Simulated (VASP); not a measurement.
# Al2O3 (R3m) in VASP: further runs

Al2O3 is run at these levels: PBE; tasks: single point.

Everything below comes from runs of VASP 6.6.1. Logs are shortened: lines on timing, memory, paths and dates and some standing lists are left out, and cuts for length are marked.

### 1 The cell of the first run

Symmetry: R3m, No. 160, trigonal system. Conventional cell: a = 3.034 Å, b = 3.034 Å, c = 17.505 Å, α = 90.00°, β = 90.00°, γ = 120.00°. Al (site symmetry 3m) has 6 O at 1.97 to 2.02 Å within 2.6 Å. Al (site symmetry 3m) has 5 O at 1.75 to 1.98 Å within 2.3 Å. Within 2.3 Å of O (site symmetry 3m) lie 3 Al at 1.75 Å. Within 2.7 Å of O (site symmetry 3m) lie 4 Al at 1.94 to 1.97 Å and 6 O at 2.59 to 2.64 Å. Within 2.7 Å of O (site symmetry 3m) lie 4 Al at 1.98 to 2.02 Å and 6 O at 2.59 to 2.63 Å.

### 2 Single point, PBE (atoms shifted along a free coordinate)

Contents of INCAR:

```
PREC     = Accurate       # precision mode
ENCUT    = 600            # plane-wave cutoff, eV
EDIFF    = 1E-6           # SCF threshold, eV
ISMEAR   = 0              # smearing method
SIGMA    = 0.05           # smearing width, eV
LREAL    = F              # projectors in reciprocal space
LASPH    = T              # aspherical terms in the spheres
NELM     = 120            # most SCF steps
ALGO     = Normal         # electronic algorithm
ISIF     = 2              # what is computed and relaxed
LWAVE    = F              # write WAVECAR
LCHARG   = F              # write CHGCAR
GGA      = PE             # functional
NBANDS   = 20             # bands
GGA_COMPAT= F
```

Contents of KPOINTS:

```
regular mesh
0
Gamma
  9 9 9
```

Contents of POSCAR:

```
Al2O3
1.0
    1.5172123563      0.8759629623      5.8351300435
   -1.5172123563      0.8759629623      5.8351300435
    0.0000000000     -1.7519259246      5.8351300435
Al O
2 3
Direct
    0.8030306977      0.8030306977      0.8030306977
    0.3067749884      0.3067749884      0.3067749884
    0.9718328400      0.9718328400      0.9718328400
    0.4178835505      0.4178835505      0.4178835505
    0.1934781351      0.1934781351      0.1934781351
```

Potentials or basis: VASP PAW PBE potentials, release 64 (Al, O).

Started as:

```sh
> cat potpaw_PBE.64/Al/POTCAR potpaw_PBE.64/O/POTCAR > POTCAR
> mpirun -np 1 vasp_std > vasp.out
```

OUTCAR:

```text
PREC = Accurate
   ENCUT = 600
   EDIFF = 1E-6
   ISMEAR = 0
   LREAL = F
   LASPH = T
   NELM = 120
   ISIF = 2
   GGA = PE

 ion  position               nearest neighbor table
   1  0.803  0.803  0.803-   4 1.97   4 1.97   4 1.97   5 2.02   5 2.02   5 2.02   2 3.35   2 3.35
                             2 3.35
   2  0.307  0.307  0.307-   3 1.75   3 1.75   3 1.75   4 1.94   5 1.98   1 3.35   1 3.35   1 3.35

   3  0.972  0.972  0.972-   2 1.75   2 1.75   2 1.75
   4  0.418  0.418  0.418-   2 1.94   1 1.97   1 1.97   1 1.97
   5  0.193  0.193  0.193-   2 1.98   1 2.02   1 2.02   1 2.02

  LATTYP: Found a trigonal (rhomboedric) cell.
 ALAT       =     6.0924532883
 COS(alpha) =     0.8759666935

  Lattice vectors:

 A1 = (   1.5172123563,   0.8759629623,   5.8351300435)
 A2 = (  -1.5172123563,   0.8759629623,   5.8351300435)
 A3 = (   0.0000000000,  -1.7519259246,   5.8351300435)

Analysis of symmetry for initial positions (statically):
=====================================================================
 Subroutine PRICEL returns:
 Original cell was already a primitive cell.

 Routine SETGRP: Setting up the symmetry group for a
 trigonal (rhombohedral) supercell.

 Subroutine GETGRP returns: Found  6 space group operations
 (whereof  6 operations were pure point group operations)
 out of a pool of 12 trial point group operations.

The static configuration has the point symmetry C_3v.

Analysis of symmetry for dynamics (positions and initial velocities):
=====================================================================
 Subroutine PRICEL returns:
 Original cell was already a primitive cell.

 Routine SETGRP: Setting up the symmetry group for a
 trigonal (rhombohedral) supercell.

 Subroutine GETGRP returns: Found  6 space group operations
 (whereof  6 operations were pure point group operations)
 out of a pool of 12 trial point group operations.

The dynamic configuration has the point symmetry C_3v.

 Subroutine INISYM returns: Found  6 space group operations
 (whereof  6 operations are pure point group operations),
 and found     1 'primitive' translations

----------------------------------------------------------------------------------------

                                     Primitive cell

[... 88 lines left out ...]
   ISTART =      0    job   : 0-new  1-cont  2-samecut
   ICHARG =      2    charge: 1-file 2-atom 10-const
   ISPIN  =      1    spin polarized calculation?
   LNONCOLLINEAR =      F non collinear calculations
   LSORBIT =      F    spin-orbit coupling
   LASPH  =      T    aspherical Exc in radial PAW
   ENCUT  =  600.0 eV  44.10 Ry    6.64 a.u.  12.17 12.17 12.17*2*pi/ulx,y,z
   NELM   =    120;   NELMIN=  2; NELMDL= -5     # of ELM steps
   EDIFF  = 0.1E-05   stopping-criterion for ELM
   LREAL  =      F    real-space projection
[... 7 lines left out ...]
   TEBEG  =    0.0;   TEEND  =   0.0 temperature during run
   PSTRESS=    0.0 pullay stress
   NELECT =      24.0000    total number of electrons
   NUPDOWN=      -1.0000    fix difference up-down
   EMIN   =  10.00;   EMAX   =-10.00  energy-range for DOS
   EFERMI =   0.00;   METHOD = LEGACY
   ISMEAR =     0;   SIGMA  =   0.05  broadening in eV -4-tet -1-fermi 0-gaus
   EFERMI_NEDOS =   21; number of points for ismear=-14 and -15
   IALGO  =     38    algorithm
   IMIX   =      4    mixing-type and parameters
     AMIX     =   0.40;   BMIX     =  1.00
     AMIX_MAG =   1.60;   BMIX_MAG =  1.00
  volume/ion in A,a.u.               =       9.31        62.80
  Fermi-wavevector in a.u.,A,eV,Ry     =   1.312907  2.481034 23.452697  1.723725
  Thomas-Fermi vector in A             =   2.443267
   LORBIT       =      0    0 simple, 1 ext, 2 COOP (PROOUT), +10 PAW based schemes
   GGA     = PE    functional components
   LHFCALC =     F    Hartree Fock is set to
   AEXX    =    0.0000 exact exchange contribution
   IVDW    =     0    specifies the selected vdW correction
   LEPSILON=     F    determine dielectric tensor
   LRPA    =     F    only Hartree local field effects (RPA)
 non-spin polarized calculation
 Gauss-broadening in eV      SIGMA  =   0.05
  energy-cutoff  :      600.00
  volume of cell :       46.53
 maximum number of plane-waves:      1572
 NGX is ok and might be reduce to    50
   NGX = 25   NGY = 25   NGZ = 25

 number of electron      23.9999999 magnetization

 Free energy of the ion-electron system (eV)
  ---------------------------------------------------
  ext. energy  EPLUGINS =         0.00000000
  ---------------------------------------------------
  free energy    TOTEN  =       -36.90933811 eV

  energy without entropy =      -36.90933811  energy(sigma->0) =      -36.90933811

 E-fermi :   6.2561     XC(G=0): -11.1943

 val. band max:        5.9656494005   @ k =   0.0000   0.0000   0.0000
 cond. band min:       9.8967329716   @ k =   0.0000   0.0000   0.0000
 fundamental gap:      3.9310835711
 Fermi energy:         6.2561417196

 k-point     1 :       0.0000    0.0000    0.0000
  band No.  band energies     occupation
      1     -13.6820      2.00000
      2     -12.0574      2.00000
      3     -10.7384      2.00000
      4       0.9806      2.00000
      5       1.6803      2.00000
      6       2.1532      2.00000
[... 541 lines left out ...]
     19      19.1130      0.00000
     20      20.8660      0.00000

 [... further k-points ...]

------------------------ aborting loop because EDIFF is reached ----------------------------------------

  FORCE on cell =-STRESS in cart. coord.  units (eV):
  Direction    XX          YY          ZZ          XY          YZ          ZX
  --------------------------------------------------------------------------------------
  -------------------------------------------------------------------------------------
  Total       -0.0868986     -0.0868986      0.0025298      0.0000000      0.0000000     -0.0000000
  in kB       -2.9921928     -2.9921928      0.0871105      0.0000000      0.0000000     -0.0000000
  external PRESSURE =      -1.9657584 kB  Pullay stress =       0.0000000 kB

 VOLUME and BASIS-vectors are now :
 -----------------------------------------------------------------------------
  energy-cutoff  :      600.00
  volume of cell :       46.53
      direct lattice vectors                 reciprocal lattice vectors
     1.517212356  0.875962962  5.835130044     0.329551758  0.190266796  0.057125262
    -1.517212356  0.875962962  5.835130044    -0.329551758  0.190266796  0.057125262
     0.000000000 -1.751925925  5.835130044     0.000000000 -0.380533593  0.057125262

 POSITION                                       TOTAL-FORCE (eV/Angst)
 -----------------------------------------------------------------------------------
      0.00000      0.00000     14.05737         0.000000      0.000000      1.466002
      0.00000      0.00000      5.37022         0.000000      0.000000     -0.724223
      0.00000      0.00000     17.01231         0.000000     -0.000000      0.299015
      0.00000      0.00000      7.31521         0.000000     -0.000000     -0.520851
      0.00000      0.00000      3.38691         0.000000     -0.000000     -0.519943
 -----------------------------------------------------------------------------------
    total drift:                               -0.000000     -0.000000     -0.000249

  FREE ENERGIE OF THE ION-ELECTRON SYSTEM (eV)
  ---------------------------------------------------
  free  energy   TOTEN  =       -36.9093381145 eV

  energy  without entropy=      -36.9093381145  energy(sigma->0) =      -36.90933811
```

OSZICAR:

```text
N       E                     dE             d eps       ncg     rms          rms(c)
DAV:   1     0.934256401580E+02    0.93426E+02   -0.13455E+04  3400   0.125E+03
DAV:   2    -0.362767895571E+02   -0.12970E+03   -0.12622E+03  4004   0.253E+02
DAV:   3    -0.414781084897E+02   -0.52013E+01   -0.51856E+01  4476   0.506E+01
DAV:   4    -0.415063213101E+02   -0.28213E-01   -0.28210E-01  4164   0.414E+00
DAV:   5    -0.415066077155E+02   -0.28641E-03   -0.28640E-03  4424   0.407E-01    0.129E+01
DAV:   6    -0.369154465688E+02    0.45912E+01   -0.14455E+01  3904   0.265E+01    0.457E+00
DAV:   7    -0.369100339837E+02    0.54126E-02   -0.36500E-01  3996   0.399E+00    0.244E+00
DAV:   8    -0.369049084712E+02    0.51255E-02   -0.36097E-02  4200   0.196E+00    0.757E-01
DAV:   9    -0.369087654497E+02   -0.38570E-02   -0.11669E-02  4320   0.928E-01    0.211E-01
DAV:  10    -0.369093694132E+02   -0.60396E-03   -0.12911E-03  3952   0.270E-01    0.715E-02
DAV:  11    -0.369093302835E+02    0.39130E-04   -0.13108E-04  4364   0.112E-01    0.350E-02
DAV:  12    -0.369093378982E+02   -0.76146E-05   -0.59387E-05  3880   0.640E-02    0.786E-03
DAV:  13    -0.369093381145E+02   -0.21630E-06   -0.38390E-06  4408   0.172E-02
   1 F= -.36909338E+02 E0= -.36909338E+02  d E =-.847920E-19
```

stdout:

```text
POSCAR found type information on POSCAR AlO
 POSCAR found :  2 types and       5 ions
 scaLAPACK will be used
 LDA part: xc-table for (Slater+PW92), standard interpolation
 POSCAR, INCAR and KPOINTS ok, starting setup
 FFT: planning ... GRIDC
 FFT: planning ... GRID_SOFT
 FFT: planning ... GRID
 WAVECAR not read
 entering main loop
```

Run time: 8 min. Hardware: 1 thread of Intel Xeon 8259CL, shared host; peak memory 0.35 GiB.

What came out:

```
Free energy            : -36.9093 eV
Pressure               : -0.2 GPa
Largest force          : 1.466 eV/Å
Band gap on the k mesh : 3.93 eV
```

Forces on the atoms (eV/Å):
```
Al   0.000  0.000  1.466
Al   0.000  0.000 -0.724
O    0.000  0.000  0.299
O    0.000  0.000 -0.521
O    0.000  0.000 -0.520
```

Caveat: the cell differs from its parent crystal (atoms shifted along a free coordinate); an odd mesh through Γ misses points on the zone boundary, where band edges can lie; forces of over 1 eV/Å act on the atoms, so gaps and moduli don't describe the material at rest.

### 3 Single point, PBE (atoms shifted along a free coordinate)

Contents of INCAR:

```
SYSTEM = Al2O3
ALGO = Normal ; EDIFF = 1E-6
ENCUT = 600 ; GGA = PE
GGA_COMPAT = .FALSE. ; ISIF = 2
ISMEAR = 0 ; LASPH = .TRUE.
LCHARG = .FALSE. ; LREAL = .FALSE.
LWAVE = .FALSE. ; NBANDS = 20
NELM = 120 ; PREC = Accurate
SIGMA = 0.05
```

Contents of KPOINTS:

```
k-points
0
G
  9 9 9
  0 0 0
```

POSCAR: that of step 2 with these lines changed.

```diff
@@ -8,3 +8,3 @@
 Direct
-    0.8030306977      0.8030306977      0.8030306977
+    0.8190257710      0.8190257710      0.8190257710
     0.3067749884      0.3067749884      0.3067749884
```

Potentials or basis: VASP PAW PBE potentials, release 64 (Al, O).

Started as:

```sh
> cat potpaw_PBE.64/Al/POTCAR potpaw_PBE.64/O/POTCAR > POTCAR
> mpirun -np 1 vasp_std > vasp.out
```

OUTCAR:

```text
SYSTEM = Al2O3
   EDIFF = 1E-6
   ENCUT = 600
   GGA = PE
   ISIF = 2
   ISMEAR = 0
   LASPH = .TRUE.
   LREAL = .FALSE.
   NELM = 120
   PREC = Accurate

 ion  position               nearest neighbor table
   1  0.819  0.819  0.819-   5 1.89   5 1.89   5 1.89   4 2.12   4 2.12   4 2.12   2 3.22   2 3.22
                             2 3.22
   2  0.307  0.307  0.307-   3 1.75   3 1.75   3 1.75   4 1.94   5 1.98   1 3.22   1 3.22   1 3.22

[... 759 lines left out ...]
  Direction    XX          YY          ZZ          XY          YZ          ZX
  --------------------------------------------------------------------------------------
  -------------------------------------------------------------------------------------
  Total        1.4832472      1.4832472     -1.6981628      0.0000000      0.0000000     -0.0000000
  in kB       51.0728645     51.0728645    -58.4730838      0.0000000      0.0000000     -0.0000000
  external PRESSURE =      14.5575484 kB  Pullay stress =       0.0000000 kB

 VOLUME and BASIS-vectors are now :
 -----------------------------------------------------------------------------
  energy-cutoff  :      600.00
  volume of cell :       46.53
      direct lattice vectors                 reciprocal lattice vectors
     1.517212356  0.875962962  5.835130044     0.329551758  0.190266796  0.057125262
    -1.517212356  0.875962962  5.835130044    -0.329551758  0.190266796  0.057125262
     0.000000000 -1.751925925  5.835130044     0.000000000 -0.380533593  0.057125262

 POSITION                                       TOTAL-FORCE (eV/Angst)
 -----------------------------------------------------------------------------------
      0.00000      0.00000     14.33737         0.000000     -0.000000     -4.072744
      0.00000      0.00000      5.37022         0.000000      0.000000      2.169287
      0.00000      0.00000     17.01231         0.000000      0.000000     -0.971354
      0.00000      0.00000      7.31521         0.000000     -0.000000      1.189252
      0.00000      0.00000      3.38691         0.000000     -0.000000      1.685559
 -----------------------------------------------------------------------------------
    total drift:                               -0.000000     -0.000000      0.000395

  FREE ENERGIE OF THE ION-ELECTRON SYSTEM (eV)
  ---------------------------------------------------
  free  energy   TOTEN  =       -36.5200482795 eV

  energy  without entropy=      -36.5200482795  energy(sigma->0) =      -36.52004828
```

OSZICAR:

```text
N       E                     dE             d eps       ncg     rms          rms(c)
DAV:   1     0.939976603518E+02    0.93998E+02   -0.13461E+04  3400   0.125E+03
DAV:   2    -0.359037716823E+02   -0.12990E+03   -0.12627E+03  3960   0.254E+02
DAV:   3    -0.412070114935E+02   -0.53032E+01   -0.52859E+01  4492   0.513E+01
DAV:   4    -0.412366652076E+02   -0.29654E-01   -0.29649E-01  4056   0.423E+00
DAV:   5    -0.412369737779E+02   -0.30857E-03   -0.30857E-03  4364   0.427E-01    0.130E+01
DAV:   6    -0.365491166084E+02    0.46879E+01   -0.15024E+01  3804   0.266E+01    0.460E+00
DAV:   7    -0.365292241160E+02    0.19892E-01   -0.36485E-01  4040   0.413E+00    0.245E+00
DAV:   8    -0.365165992041E+02    0.12625E-01   -0.43792E-02  4492   0.211E+00    0.749E-01
DAV:   9    -0.365194354817E+02   -0.28363E-02   -0.14142E-02  4636   0.109E+00    0.221E-01
DAV:  10    -0.365198203592E+02   -0.38488E-03   -0.10689E-03  3868   0.238E-01    0.141E-01
DAV:  11    -0.365200339491E+02   -0.21359E-03   -0.26021E-04  4008   0.132E-01    0.308E-02
DAV:  12    -0.365200472544E+02   -0.13305E-04   -0.29416E-05  3988   0.485E-02    0.720E-03
DAV:  13    -0.365200483902E+02   -0.11358E-05   -0.77437E-06  4164   0.224E-02    0.392E-03
DAV:  14    -0.365200482795E+02    0.11070E-06   -0.93322E-07  3196   0.876E-03
   1 F= -.36520048E+02 E0= -.36520048E+02  d E =-.403100E-12
```

Wall time 9.1 min (1 thread of Intel Xeon 8259CL, shared host); peak memory 0.36 GiB.

What came out:

* Free energy: -36.5200 eV
* Pressure: 1.5 GPa
* Largest force: 4.073 eV/Å
* Band gap on the k mesh: 3.69 eV

Forces on the atoms (eV/Å):
```
Al   0.000  0.000 -4.073
Al   0.000  0.000  2.169
O    0.000  0.000 -0.971
O    0.000  0.000  1.189
O    0.000  0.000  1.686
```

Stress tensor (GPa, compression positive):
```
 5.11  0.00  0.00
 0.00  5.11  0.00
 0.00  0.00 -5.85
```

Caveat: the cell differs from its parent crystal (atoms shifted along a free coordinate); an odd mesh through Γ misses points on the zone boundary, where band edges can lie; forces of over 1 eV/Å act on the atoms, so gaps and moduli don't describe the material at rest.
